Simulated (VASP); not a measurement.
# Al in VASP: relaxation of the atoms with PBE

Aim: the relaxation of the atoms of Al with PBE.

Program: VASP 6.6.1. These are calculated values, not measurements. Logs are shortened: lines on timing, memory, paths and dates and some standing lists are left out, and cuts for length are marked.

**1. The cell of the first run**

The cell holds a slab with vacuum, 13 atoms: a = 5.714 Å, b = 5.714 Å, c = 19.675 Å, α = 90.00°, β = 90.00°, γ = 90.00°.

**2. Relaxation of the atoms, PBE**

The input, INCAR:

```
SYSTEM = Al
PREC     = Accurate       ! precision mode
ENCUT    = 520            ! plane-wave cutoff, eV
EDIFF    = 1E-6           ! SCF threshold, eV
ISMEAR   = 0              ! smearing method
SIGMA    = 0.1            ! smearing width, eV
LREAL    = .False.        ! projectors in reciprocal space
LASPH    = .True.         ! aspherical terms in the spheres
NELM     = 60             ! most SCF steps
ALGO     = Normal         ! electronic algorithm
ISIF     = 2              ! what is computed and relaxed
LWAVE    = .False.        ! write WAVECAR
LCHARG   = .False.        ! write CHGCAR
LDIPOL   = .True.       
IDIPOL   = 3            
DIPOL    = 0.5 0.5 0.326
GGA      = PE             ! functional
IBRION   = 2              ! ionic algorithm
NSW      = 36             ! ionic steps
EDIFFG   = -0.025         ! ionic threshold
```

The input, KPOINTS:

```
Automatic mesh
0
Gamma
  5 5 1
  0 0 0
```

The input, POSCAR:

```
Al
1.0
    5.7135165838      0.0000000000      0.0000000000
    0.0000000000      5.7135165838      0.0000000000
    0.0000000000      0.0000000000     19.6746954281
Al
13
Selective dynamics
Direct
    0.2500000000      0.2500000000      0.2033068321  F F F
    0.2500000000      0.7500000000      0.2033068321  F F F
    0.7500000000      0.2500000000      0.2033068321  F F F
    0.7500000000      0.7500000000      0.2033068321  F F F
    0.0000000000      0.0000000000      0.3092728605  F F F
    0.0000000000      0.5000000000      0.3092728605  F F F
    0.5000000000      0.0000000000      0.3092728605  F F F
    0.5000000000      0.5000000000      0.3092728605  F F F
    0.2500000000      0.2500000000      0.4154928577  F F F
    0.2500000000      0.7500000000      0.4154928577  F F F
    0.7500000000      0.2500000000      0.4154928577  F F F
    0.7500000000      0.7500000000      0.4154928577  F F F
    0.4166666667      0.4166666667      0.5284268644  F F T
```

Potentials or basis: VASP PAW PBE potentials, release 64 (Al).

On the command line:

```console
$ cat potpaw_PBE.64/Al/POTCAR > POTCAR
$ mpirun -np 1 vasp_std > vasp.out
```

OUTCAR:

```text
SYSTEM = Al
   PREC = Accurate
   ENCUT = 520
   EDIFF = 1E-6
   ISMEAR = 0
   LREAL = .False.
   LASPH = .True.
   NELM = 60
   ISIF = 2
   GGA = PE
   IBRION = 2
   NSW = 36
   EDIFFG = -0.025

 ion  position               nearest neighbor table
   1  0.250  0.250  0.203-   2 2.86   3 2.86   2 2.86   3 2.86   7 2.90   8 2.90   5 2.90   6 2.90

   2  0.250  0.750  0.203-   1 2.86   4 2.86   1 2.86   4 2.86   7 2.90   8 2.90   5 2.90   6 2.90

   3  0.750  0.250  0.203-   1 2.86   4 2.86   4 2.86   1 2.86   7 2.90   8 2.90   5 2.90   6 2.90
[... 4 lines left out ...]
                            11 2.91  12 2.91   9 2.91  10 2.91
   6  0.000  0.500  0.309-   5 2.86   8 2.86   5 2.86   8 2.86   1 2.90   2 2.90   3 2.90   4 2.90
                            11 2.91  12 2.91   9 2.91  10 2.91
   7  0.500  0.000  0.309-   5 2.86   8 2.86   8 2.86   5 2.86   1 2.90   2 2.90   3 2.90   4 2.90
                            11 2.91  12 2.91   9 2.91  10 2.91
   8  0.500  0.500  0.309-   6 2.86   7 2.86   7 2.86   6 2.86   1 2.90   2 2.90   3 2.90   4 2.90
                            11 2.91  12 2.91   9 2.91  10 2.91
   9  0.250  0.250  0.415-  13 2.60  11 2.86  10 2.86  10 2.86  11 2.86   6 2.91   7 2.91   8 2.91
                             5 2.91
  10  0.250  0.750  0.415-   9 2.86  12 2.86   9 2.86  12 2.86   5 2.91   6 2.91   7 2.91   8 2.91
                            13 3.08
  11  0.750  0.250  0.415-   9 2.86  12 2.86  12 2.86   9 2.86   5 2.91   6 2.91   7 2.91   8 2.91
                            13 3.08
  12  0.750  0.750  0.415-  10 2.86  11 2.86  11 2.86  10 2.86   5 2.91   6 2.91   7 2.91   8 2.91

  13  0.417  0.417  0.528-   9 2.60  10 3.08  11 3.08

  LATTYP: Found a simple tetragonal cell.
 ALAT       =     5.7135165838
 C/A-ratio  =     3.4435351923

  Lattice vectors:

 A1 = (   5.7135165838,   0.0000000000,   0.0000000000)
 A2 = (   0.0000000000,   5.7135165838,   0.0000000000)
 A3 = (   0.0000000000,   0.0000000000,  19.6746954281)

Analysis of symmetry for initial positions (statically):
=====================================================================
 Subroutine PRICEL returns:
 Original cell was already a primitive cell.

 Routine SETGRP: Setting up the symmetry group for a
 simple tetragonal supercell.

 Subroutine GETGRP returns: Found  2 space group operations
 (whereof  2 operations were pure point group operations)
 out of a pool of 16 trial point group operations.

The static configuration has the point symmetry C_1h.

Analysis of symmetry for dynamics (positions and initial velocities):
=====================================================================
[... 154 lines left out ...]
   LORBIT       =      0    0 simple, 1 ext, 2 COOP (PROOUT), +10 PAW based schemes
   GGA     = PE    functional components
   LHFCALC =     F    Hartree Fock is set to
   AEXX    =    0.0000 exact exchange contribution
   IVDW    =     0    specifies the selected vdW correction
   LEPSILON=     F    determine dielectric tensor
   LRPA    =     F    only Hartree local field effects (RPA)
 conjugate gradient relaxation of ions
 non-spin polarized calculation
 Gauss-broadening in eV      SIGMA  =   0.10
  energy-cutoff  :      520.00
  volume of cell :      642.27
 maximum number of plane-waves:     17320
   NGX = 21   NGY = 21   NGZ = 73

 dipolmoment           0.000000      0.000000      0.145533 electrons x Angstroem

 number of electron      38.9999999 magnetization

 dipolmoment           0.000000      0.000000     -0.003120 electrons x Angstroem

 Free energy of the ion-electron system (eV)
  ---------------------------------------------------
  ext. energy  EPLUGINS =         0.00000000
  ---------------------------------------------------
  free energy    TOTEN  =       -44.08900247 eV

  energy without entropy =      -44.07990124  energy(sigma->0) =      -44.08445185

 E-fermi :  -0.1410     XC(G=0):  -4.6211

 val. band max:       -0.2405457868   @ k =   0.0000   0.0000   0.0000
 cond. band min:      -0.0661974146   @ k =  -0.2000   0.2000   0.0000
 fundamental gap:      0.1743483722
 Fermi energy:        -0.1409909333

 k-point     1 :       0.0000    0.0000    0.0000
  band No.  band energies     occupation
      1     -10.3385      2.00000
      2      -8.3518      2.00000
      3      -6.0570      2.00000
      4      -5.9375      2.00000
      5      -5.8904      2.00000
      6      -5.8015      2.00000
[... 250 lines left out ...]
     25       1.0650      0.00000
     26       1.9589      0.00000

------------------------ aborting loop because EDIFF is reached ----------------------------------------

 vacuum level on the upper side and lower side of the slab       (xc-potential included)        -0.227        -0.142

  FORCE on cell =-STRESS in cart. coord.  units (eV):
  Direction    XX          YY          ZZ          XY          YZ          ZX
  --------------------------------------------------------------------------------------
  -------------------------------------------------------------------------------------
  Total       -8.1256101     -8.1256101     -0.0863853      0.1489053      0.9982593      0.9982593
  in kB      -20.2698979    -20.2698979     -0.2154942      0.3714547      2.4902270      2.4902270
  external PRESSURE =     -13.5850967 kB  Pullay stress =       0.0000000 kB

 VOLUME and BASIS-vectors are now :
 -----------------------------------------------------------------------------
  energy-cutoff  :      520.00
  volume of cell :      642.27
      direct lattice vectors                 reciprocal lattice vectors
     5.713516584  0.000000000  0.000000000     0.175023558  0.000000000  0.000000000
     0.000000000  5.713516584  0.000000000     0.000000000  0.175023558  0.000000000
     0.000000000  0.000000000 19.674695428     0.000000000  0.000000000  0.050826708

 POSITION                                       TOTAL-FORCE (eV/Angst)
 -----------------------------------------------------------------------------------
      1.42838      1.42838      4.00000        -0.013723     -0.013723      0.004814
      1.42838      4.28514      4.00000         0.052206      0.025471     -0.028365
      4.28514      1.42838      4.00000         0.025471      0.052206     -0.028365
      4.28514      4.28514      4.00000        -0.040250     -0.040250     -0.028038
      0.00000      0.00000      6.08485         0.034976      0.034976      0.045438
      0.00000      2.85676      6.08485        -0.041406     -0.024804      0.072629
      2.85676      0.00000      6.08485        -0.024804     -0.041406      0.072629
      2.85676      2.85676      6.08485        -0.001405     -0.001405      0.013440
      1.42838      1.42838      8.17470        -0.362331     -0.362331     -0.598695
      1.42838      4.28514      8.17470         0.006484     -0.028225      0.160795
      4.28514      1.42838      8.17470        -0.028225      0.006484      0.160795
      4.28514      4.28514      8.17470        -0.070162     -0.070162      0.143733
      2.38063      2.38063     10.39664         0.463169      0.463169      0.009191
 -----------------------------------------------------------------------------------
    total drift:                                0.000016      0.000016      0.000190

  FREE ENERGIE OF THE ION-ELECTRON SYSTEM (eV)
  ---------------------------------------------------
  free  energy   TOTEN  =       -44.0890024677 eV

  energy  without entropy=      -44.0799012354  energy(sigma->0) =      -44.08445185

 reached required accuracy - stopping structural energy minimisation

 vacuum level on the upper side and lower side of the slab         4.012         4.092
```

It took 3.6 min on 1 thread of Intel Xeon 6975P-C (Granite Rapids), shared host; peak memory 0.6 GiB.

Results:

- Free energy: -44.0890 eV
- Band gap on the k mesh: zero (an odd number of electrons rules out a gap without spin polarisation)

Final structure:
```cif
data_structure
_symmetry_space_group_name_H-M 'P 1'
_symmetry_Int_Tables_number 1
_cell_length_a 5.7135
_cell_length_b 5.7135
_cell_length_c 19.6747
_cell_angle_alpha 90.000
_cell_angle_beta 90.000
_cell_angle_gamma 90.000
_cell_volume 642.27
loop_
_atom_site_label
_atom_site_type_symbol
_atom_site_fract_x
_atom_site_fract_y
_atom_site_fract_z
_atom_site_occupancy
Al1 Al 0.25000 0.25000 0.20331 1
Al2 Al 0.25000 0.75000 0.20331 1
Al3 Al 0.75000 0.25000 0.20331 1
Al4 Al 0.75000 0.75000 0.20331 1
Al5 Al 0.00000 0.00000 0.30927 1
Al6 Al 0.00000 0.50000 0.30927 1
Al7 Al 0.50000 0.00000 0.30927 1
Al8 Al 0.50000 0.50000 0.30927 1
Al9 Al 0.25000 0.25000 0.41549 1
Al10 Al 0.25000 0.75000 0.41549 1
Al11 Al 0.75000 0.25000 0.41549 1
Al12 Al 0.75000 0.75000 0.41549 1
Al13 Al 0.41667 0.41667 0.52843 1
```

Caveat: the relaxation stopped at its first step, so nothing moved.

The gap in the log of VASP goes by the Fermi energy; the results here count the filled bands.